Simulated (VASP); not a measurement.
# Li8HCl8 (a cell with a defect) in VASP: further runs

Runs on Li8HCl8 (a cell with a defect). Level: PBEsol. Tasks: single point.

All numbers are computed with VASP 6.6.1; they aren't measurements. Logs are shortened: lines on timing, memory, paths and dates and some standing lists are left out, and cuts for length are marked.

## (1) The cell of the first run

The cell holds a defect, 17 atoms: a = 7.190 Å, b = 7.190 Å, c = 7.190 Å, α = 60.00°, β = 60.00°, γ = 60.00°.

## (2) Single point, PBEsol, collinear spin

INCAR

```
PREC = Accurate
ENCUT = 520
EDIFF = 1E-6
ISMEAR = 0
SIGMA = 0.02
LREAL = Auto
LASPH = T
NELM = 150
ALGO = Normal
ISIF = 2
LWAVE = F
LCHARG = F
ISPIN = 2
MAGMOM = 0 0 0 0 0 0 0 0 0 0 0 0 0 0 0 0 1
LORBIT = 11
GGA = PS
NBANDS = 58
```

KPOINTS

```
regular mesh
0
Gamma
  2 2 2
```

POSCAR

```
Li8HCl8
1.0
    0.0000000000      5.0842450000      5.0842450000
    5.0842450000      0.0000000000      5.0842450000
    5.0842450000      5.0842450000      0.0000000000
Li Cl H
8 8 1
Direct
   -0.0018637335     -0.0021659908     -0.0012768131
   -0.0016487301     -0.0019488753      0.5053312855
   -0.0019342162      0.5052994476     -0.0013453234
    0.0056892340      0.4978565522      0.4984434361
    0.5053096168     -0.0021381546     -0.0012500638
    0.4980350710      0.0055847258      0.4984032157
    0.4981157684      0.4978964839      0.0059328473
    0.4980605567      0.4978484335      0.4984328139
    0.2440369241      0.2439734748      0.2441550436
    0.2436538270      0.2435994559      0.7691082461
    0.2441615700      0.7674113576      0.2442840063
    0.2510397930      0.7495154738      0.7498500797
    0.7679995587      0.2439255857      0.2441045604
    0.7496663453      0.2508125208      0.7498857661
    0.7495562112      0.7494406645      0.2514798350
    0.7496375338      0.7495272368      0.7498597963
    0.3748572698      0.3739204077      0.3766277684
```

Potentials or basis: VASP PAW PBE potentials, release 64 (Li_sv, Cl, H).

Run with:

```bash
> cat potpaw_PBE.64/Li_sv/POTCAR potpaw_PBE.64/Cl/POTCAR potpaw_PBE.64/H/POTCAR > POTCAR
> mpirun -np 1 vasp_std > vasp.out
```

OUTCAR:

```text
PREC = Accurate
   ENCUT = 520
   EDIFF = 1E-6
   ISMEAR = 0
   LREAL = Auto
   LASPH = T
   NELM = 150
   ISIF = 2
   ISPIN = 2
   LORBIT = 11
   GGA = PS

 ion  position               nearest neighbor table
   1  0.998  0.998  0.999-  10 2.50  13 2.50  11 2.50  15 2.53  12 2.53  14 2.53
   2  0.998  0.998  0.505-  13 2.50   9 2.50  11 2.50  12 2.53  16 2.53  14 2.53
   3  0.998  0.505  0.999-  10 2.50  13 2.50   9 2.50  15 2.53  12 2.53  16 2.53
   4  0.006  0.498  0.498-  14 2.56  16 2.56  15 2.56  11 2.59   9 2.59  10 2.59
   5  0.505  0.998  0.999-  10 2.50   9 2.50  11 2.50  15 2.53  16 2.53  14 2.53
   6  0.498  0.006  0.498-  16 2.56  12 2.56  15 2.56   9 2.59  13 2.59  10 2.59
[... 8 lines left out ...]
  15  0.750  0.749  0.251-   3 2.53   1 2.53   5 2.53   6 2.56   8 2.56   4 2.56
  16  0.750  0.750  0.750-   5 2.53   3 2.53   2 2.53   6 2.56   4 2.56   7 2.56
  17  0.375  0.374  0.377-

  LATTYP: Found a face centered cubic cell.
 ALAT       =    10.1684900000

  Lattice vectors:

 A1 = (   0.0000000000,   5.0842450000,   5.0842450000)
 A2 = (   5.0842450000,   0.0000000000,   5.0842450000)
 A3 = (   5.0842450000,   5.0842450000,   0.0000000000)

Analysis of symmetry for initial positions (statically):
=====================================================================
 Subroutine PRICEL returns:
 Original cell was already a primitive cell.

 Routine SETGRP: Setting up the symmetry group for a
 face centered cubic supercell.

 Subroutine GETGRP returns: Found  1 space group operations
 (whereof  1 operations were pure point group operations)
 out of a pool of 48 trial point group operations.

The static configuration has the point symmetry C_1 .

Analysis of symmetry for dynamics (positions and initial velocities):
=====================================================================
 Subroutine PRICEL returns:
 Original cell was already a primitive cell.

 Routine SETGRP: Setting up the symmetry group for a
 face centered cubic supercell.

 Subroutine GETGRP returns: Found  1 space group operations
 (whereof  1 operations were pure point group operations)
 out of a pool of 48 trial point group operations.

The dynamic configuration has the point symmetry C_1 .

Analysis of structural, dynamic, and magnetic symmetry:
=====================================================================
 Subroutine PRICEL returns:
 Original cell was already a primitive cell.

 Routine SETGRP: Setting up the symmetry group for a
 face centered cubic supercell.
[... 161 lines left out ...]
  ext. energy  EPLUGINS =         0.00000000
  ---------------------------------------------------
  free energy    TOTEN  =       -61.56851349 eV

  energy without entropy =      -61.56851349  energy(sigma->0) =      -61.56851349

 E-fermi :   3.5965     XC(G=0):  -9.1040

 val. band max:        3.4828841673   @ k =   0.0000   0.5000   0.5000
 cond. band min:       4.0863376864   @ k =   0.0000   0.0000   0.0000
 fundamental gap:      0.6034535191
 Fermi energy:         3.5964648940

 spin component 1

 k-point     1 :       0.0000    0.0000    0.0000
  band No.  band energies     occupation
      1     -42.0534      1.00000
      2     -42.0511      1.00000
      3     -42.0511      1.00000
      4     -42.0509      1.00000
      5     -41.8717      1.00000
      6     -41.8694      1.00000
[... 429 lines left out ...]
     51      10.1863      0.00000
     52      10.4499      0.00000
 Fermi energy:         3.5964648940

 spin component 2

 k-point     1 :       0.0000    0.0000    0.0000
  band No.  band energies     occupation
      1     -42.0526      1.00000
      2     -42.0503      1.00000
      3     -42.0503      1.00000
      4     -42.0502      1.00000
      5     -41.8700      1.00000
      6     -41.8676      1.00000
[... 429 lines left out ...]
     51      10.2796      0.00000
     52      10.4690      0.00000
 [bands above 52 left out]

------------------------ aborting loop because EDIFF is reached ----------------------------------------

  FORCE on cell =-STRESS in cart. coord.  units (eV):
  Direction    XX          YY          ZZ          XY          YZ          ZX
  --------------------------------------------------------------------------------------
  -------------------------------------------------------------------------------------
  Total        1.3369977      1.3364056      1.3366658      0.0116763     -0.0049231     -0.0137278
  in kB        8.1495161      8.1459076      8.1474935      0.0711717     -0.0300081     -0.0836764
  external PRESSURE =       8.1476390 kB  Pullay stress =       0.0000000 kB

 VOLUME and BASIS-vectors are now :
 -----------------------------------------------------------------------------
  energy-cutoff  :      520.00
  volume of cell :      262.85
      direct lattice vectors                 reciprocal lattice vectors
     0.000000000  5.084245000  5.084245000    -0.098343018  0.098343018  0.098343018
     5.084245000  0.000000000  5.084245000     0.098343018 -0.098343018  0.098343018
     5.084245000  5.084245000  0.000000000     0.098343018  0.098343018 -0.098343018

 POSITION                                       TOTAL-FORCE (eV/Angst)
 -----------------------------------------------------------------------------------
     10.15099     10.15252     10.14800         0.008652      0.008171      0.010954
      7.64356      7.64509     10.15020        -0.008038     -0.008822      0.008813
      7.64647     10.15182      7.64348        -0.011156      0.008544     -0.008710
      5.06543      2.56313      2.56015         0.004669     -0.002319     -0.005258
     10.15126      7.64701      7.64249         0.008425     -0.011014     -0.008115
      2.56240      5.06614      2.56053        -0.002861      0.005123     -0.004745
[... 9 lines left out ...]
      7.62325      7.62381      7.62212        -0.001885     -0.001711     -0.001591
      3.81597      3.82073      3.80697        -0.000517     -0.001914      0.001553
 -----------------------------------------------------------------------------------
    total drift:                               -0.001504     -0.000626      0.000546

  FREE ENERGIE OF THE ION-ELECTRON SYSTEM (eV)
  ---------------------------------------------------
  free  energy   TOTEN  =       -61.5685134945 eV

  energy  without entropy=      -61.5685134945  energy(sigma->0) =      -61.56851349

 total charge

# of ion       s       p       d       tot
------------------------------------------
    1        2.009   0.043   0.000   2.051
    2        2.009   0.042   0.000   2.051
    3        2.009   0.043   0.000   2.051
    4        2.006   0.038   0.000   2.044
    5        2.009   0.043   0.000   2.051
    6        2.006   0.038   0.000   2.044
[... 9 lines left out ...]
   16        1.579   3.567   0.000   5.145
   17        0.437   0.007   0.000   0.445
--------------------------------------------------
tot         29.150  28.805   0.000  57.956

 magnetization (x)

# of ion       s       p       d       tot
------------------------------------------
    1        0.000   0.001   0.000   0.001
    2        0.000   0.001   0.000   0.001
    3        0.000   0.001   0.000   0.001
    4       -0.000   0.001   0.000   0.001
    5        0.000   0.001   0.000   0.001
    6       -0.000   0.001   0.000   0.001
[... 9 lines left out ...]
   16        0.000  -0.000   0.000  -0.000
   17        0.301   0.001   0.000   0.302
--------------------------------------------------
tot          0.330   0.238   0.000   0.568
```

stdout:

```text
POSCAR found type information on POSCAR LiClH
 POSCAR found :  3 types and      17 ions
 scaLAPACK will be used
 -----------------------------------------------------------------------------
|                                                                             |
|                                                                             |
|     You enforced a specific xc type in the INCAR file but a different       |
|     I HOPE YOU KNOW WHAT YOU ARE DOING!                                     |
|                                                                             |
 -----------------------------------------------------------------------------

 LDA part: xc-table for (Slater+PW92), standard interpolation
 POSCAR, INCAR and KPOINTS ok, starting setup
 FFT: planning ... GRIDC
 FFT: planning ... GRID_SOFT
 FFT: planning ... GRID
 WAVECAR not read
 entering main loop
```

Wall time 4.1 min (1 thread of Intel Xeon 6975P-C (Granite Rapids), shared host); peak memory 0.57 GiB.

Results:

- Free energy: -61.5685 eV
- Largest force: 0.019 eV/Å
- Band gap on the k mesh: 0.60 eV
- Net moment: 1.00 μB per cell
- Site moments: Li +0.00; Cl +0.07, +0.06, -0.00 (each value once); H +0.30 μB
- Valence electrons inside the program's atomic spheres: Li 2.05, 2.04 (each value once); Cl 5.14; H 0.45

Forces on the atoms (eV/Å):
```
Li   0.009  0.008  0.011
Li  -0.008 -0.009  0.009
Li  -0.011  0.009 -0.009
Li   0.005 -0.002 -0.005
Li   0.008 -0.011 -0.008
Li  -0.003  0.005 -0.005
Li  -0.004 -0.003  0.003
Li   0.005  0.005  0.002
Cl  -0.009 -0.008 -0.012
Cl   0.006  0.007 -0.007
Cl   0.013 -0.010  0.010
Cl  -0.002  0.002  0.002
Cl  -0.009  0.012  0.008
Cl   0.001 -0.002  0.002
Cl   0.002  0.001 -0.001
Cl  -0.002 -0.002 -0.002
H   -0.001 -0.002  0.002
```

Levels at points of the mesh, in eV from the valence-band top:
Spin up:
| k point | band 38 | band 39 | band 40 | band 41 | band 42 | band 43 | band 44 | band 45 |
| --- | --- | --- | --- | --- | --- | --- | --- | --- |
| (0.00, 0.00, 0.00) | -2.71 | -2.71 | -2.71 | -1.19 | 3.66 | 3.86 | 3.86 | 3.86 |
| (0.50, 0.00, 0.00) | -2.87 | -2.83 | -2.83 | -0.27 | 4.43 | 4.69 | 5.22 | 5.22 |
| (0.00, 0.50, 0.00) | -2.87 | -2.83 | -2.83 | -0.28 | 4.43 | 4.70 | 5.22 | 5.22 |
| (0.00, 0.00, 0.50) | -2.88 | -2.83 | -2.83 | -0.26 | 4.43 | 4.69 | 5.22 | 5.22 |
| (0.50, 0.50, 0.50) | -2.87 | -2.83 | -2.83 | -0.27 | 4.43 | 4.70 | 5.22 | 5.22 |
| (0.50, 0.50, 0.00) | -3.02 | -3.02 | -2.94 | 0.00 | 5.35 | 5.37 | 5.37 | 5.47 |
| (0.00, 0.50, 0.50) | -3.02 | -3.02 | -2.94 | 0.00 | 5.35 | 5.37 | 5.37 | 5.47 |
| (0.50, 0.00, 0.50) | -3.02 | -3.02 | -2.94 | 0.00 | 5.35 | 5.37 | 5.37 | 5.47 |
Spin down:
```
           k point  band 38  band 39  band 40  band 41  band 42  band 43
(0.00, 0.00, 0.00)    -2.67    -2.67    -2.67     0.60     3.67     3.89
(0.50, 0.00, 0.00)    -2.83    -2.80    -2.80     1.44     4.44     4.74
(0.00, 0.50, 0.00)    -2.83    -2.80    -2.80     1.43     4.44     4.74
(0.00, 0.00, 0.50)    -2.83    -2.80    -2.80     1.45     4.44     4.74
(0.50, 0.50, 0.50)    -2.83    -2.80    -2.80     1.43     4.44     4.74
(0.50, 0.50, 0.00)    -2.97    -2.97    -2.92     1.74     5.38     5.38
(0.00, 0.50, 0.50)    -2.97    -2.97    -2.92     1.74     5.38     5.38
(0.50, 0.00, 0.50)    -2.97    -2.97    -2.92     1.74     5.38     5.38
```

Caveat: the k points lie up to 0.54 Å⁻¹ apart; the cutoff is under 1.25 times the usual one of these potentials, so pressure, stress and relaxed cells hold a basis-set (Pulay) error; the PAW data sets were made with another functional, which shifts forces and pressure a little.

## (3) Single point, PBEsol, collinear spin

INCAR

```
  PREC = Accurate
  ENCUT = 520
  EDIFF = 1E-7
  ISMEAR = 0
  SIGMA = 0.02
  LREAL = Auto
  LASPH = T
  NELM = 150
  ALGO = Normal
  ISIF = 2
  LWAVE = F
  LCHARG = T
  ISPIN = 2
  MAGMOM = 0 0 0 0 0 0 0 0 0 0 0 0 0 0 0 0 1
  LORBIT = 11
  GGA = PS
  LELF = T
  LVHAR = T
  NBANDS = 58
```

KPOINTS

```
Automatic mesh
0
Gamma
  2 2 2
```

POSCAR

```
Li8HCl8
1.0
    0.0000000000      5.0842450000      5.0842450000
    5.0842450000      0.0000000000      5.0842450000
    5.0842450000      5.0842450000      0.0000000000
Li Cl H
8 8 1
Direct
    0.0018027358      0.0019155396     -0.0055625751
    0.0017318026      0.0018480487      0.5021943848
   -0.0053210808      0.5016483295      0.0021343446
    0.0017426756      0.4942695046      0.5022026908
    0.5015289937     -0.0053143184      0.0021910969
    0.4941992517      0.0018422855      0.5021899453
    0.5014940634      0.5016692366      0.0021553766
    0.5016854347      0.5018620963      0.4947011149
    0.2557302614      0.2557677343      0.2327579897
    0.2560791122      0.2561133288      0.7562086288
    0.2487516697      0.7503696442      0.2505515799
    0.2560152154      0.7318091136      0.7561474613
    0.7502814576      0.2488836773      0.2505283393
    0.7314749736      0.2561508586      0.7562445990
    0.7502941625      0.7503617953      0.2505430612
    0.7502202201      0.7502850276      0.7492504136
    0.1243060107      0.1248395680      0.6263506785
```

Potentials or basis: VASP PAW PBE potentials, release 64 (Li_sv, Cl, H).

Run with:

```bash
> cat potpaw_PBE.64/Li_sv/POTCAR potpaw_PBE.64/Cl/POTCAR potpaw_PBE.64/H/POTCAR > POTCAR
> mpirun -np 1 vasp_std > vasp.out
```

Wall time 4.4 min (1 thread of Intel Xeon 6975P-C (Granite Rapids), shared host); peak memory 0.57 GiB.

It converged, with:

```yaml
Free_energy: -61.5685 eV
Largest_force: 0.020 eV/Å
Band_gap_on_the_k_mesh: 0.60 eV
Net_moment: 1.00 μB per cell
Site_moments: Li +0.00; Cl +0.06, +0.07, -0.00 (each value once); H +0.30 μB
Valence_electrons_inside_the_program's_atomic_spheres: Li 2.04, 2.05 (each value once); Cl 5.14; H 0.45
```

Forces on the atoms (eV/Å):
```
Li   0.005  0.004 -0.004
Li  -0.003 -0.004 -0.005
Li  -0.010  0.008  0.009
Li   0.005 -0.004  0.003
Li   0.008 -0.010  0.010
Li  -0.003  0.005  0.004
Li  -0.010 -0.009 -0.008
Li   0.009  0.010 -0.009
Cl  -0.011 -0.012  0.011
Cl   0.010  0.009  0.007
Cl   0.002 -0.002 -0.002
Cl  -0.007  0.010 -0.010
Cl  -0.002  0.002 -0.002
Cl   0.009 -0.006 -0.009
Cl   0.002  0.002  0.002
Cl  -0.001 -0.001  0.001
H   -0.002 -0.001  0.001
```

Levels at points of the mesh, in eV from the valence-band top:
Spin up:
```tsv
k point	band 37	band 38	band 39	band 40	band 41	band 42	band 43	band 44	band 45	band 46
(0.00, 0.00, 0.00)	-2.96	-2.71	-2.71	-2.71	-1.19	3.66	3.86	3.86	3.86	4.73
(0.50, 0.00, 0.00)	-2.87	-2.87	-2.83	-2.83	-0.27	4.43	4.69	5.22	5.22	5.35
(0.00, 0.50, 0.00)	-2.87	-2.87	-2.83	-2.83	-0.27	4.43	4.69	5.22	5.22	5.35
(0.00, 0.00, 0.50)	-2.87	-2.87	-2.83	-2.83	-0.28	4.43	4.70	5.22	5.22	5.35
(0.50, 0.50, 0.50)	-2.87	-2.87	-2.83	-2.83	-0.27	4.43	4.69	5.22	5.22	5.35
(0.50, 0.50, 0.00)	-3.05	-3.02	-3.02	-2.94	0.00	5.35	5.37	5.37	5.47	5.77
(0.00, 0.50, 0.50)	-3.05	-3.02	-3.02	-2.94	0.00	5.35	5.37	5.37	5.47	5.77
(0.50, 0.00, 0.50)	-3.05	-3.02	-3.02	-2.94	0.00	5.35	5.37	5.37	5.47	5.77
```
Spin down:
| k point | band 36 | band 37 | band 38 | band 39 | band 40 | band 41 | band 42 | band 43 | band 44 | band 45 |
| --- | --- | --- | --- | --- | --- | --- | --- | --- | --- | --- |
| (0.00, 0.00, 0.00) | -2.94 | -2.94 | -2.67 | -2.67 | -2.67 | 0.60 | 3.67 | 3.89 | 3.89 | 3.89 |
| (0.50, 0.00, 0.00) | -3.40 | -2.83 | -2.83 | -2.80 | -2.80 | 1.44 | 4.44 | 4.74 | 5.28 | 5.28 |
| (0.00, 0.50, 0.00) | -3.40 | -2.83 | -2.83 | -2.80 | -2.80 | 1.44 | 4.44 | 4.74 | 5.28 | 5.28 |
| (0.00, 0.00, 0.50) | -3.40 | -2.83 | -2.83 | -2.80 | -2.80 | 1.43 | 4.44 | 4.74 | 5.28 | 5.28 |
| (0.50, 0.50, 0.50) | -3.40 | -2.83 | -2.83 | -2.80 | -2.80 | 1.44 | 4.44 | 4.74 | 5.28 | 5.28 |
| (0.50, 0.50, 0.00) | -3.27 | -3.03 | -2.97 | -2.97 | -2.92 | 1.74 | 5.38 | 5.38 | 5.48 | 5.50 |
| (0.00, 0.50, 0.50) | -3.27 | -3.03 | -2.97 | -2.97 | -2.92 | 1.74 | 5.38 | 5.38 | 5.48 | 5.50 |
| (0.50, 0.00, 0.50) | -3.27 | -3.03 | -2.97 | -2.97 | -2.92 | 1.74 | 5.38 | 5.38 | 5.48 | 5.50 |

Caveat: the k points lie up to 0.54 Å⁻¹ apart; the cutoff is under 1.25 times the usual one of these potentials, so pressure, stress and relaxed cells hold a basis-set (Pulay) error; the PAW data sets were made with another functional, which shifts forces and pressure a little.
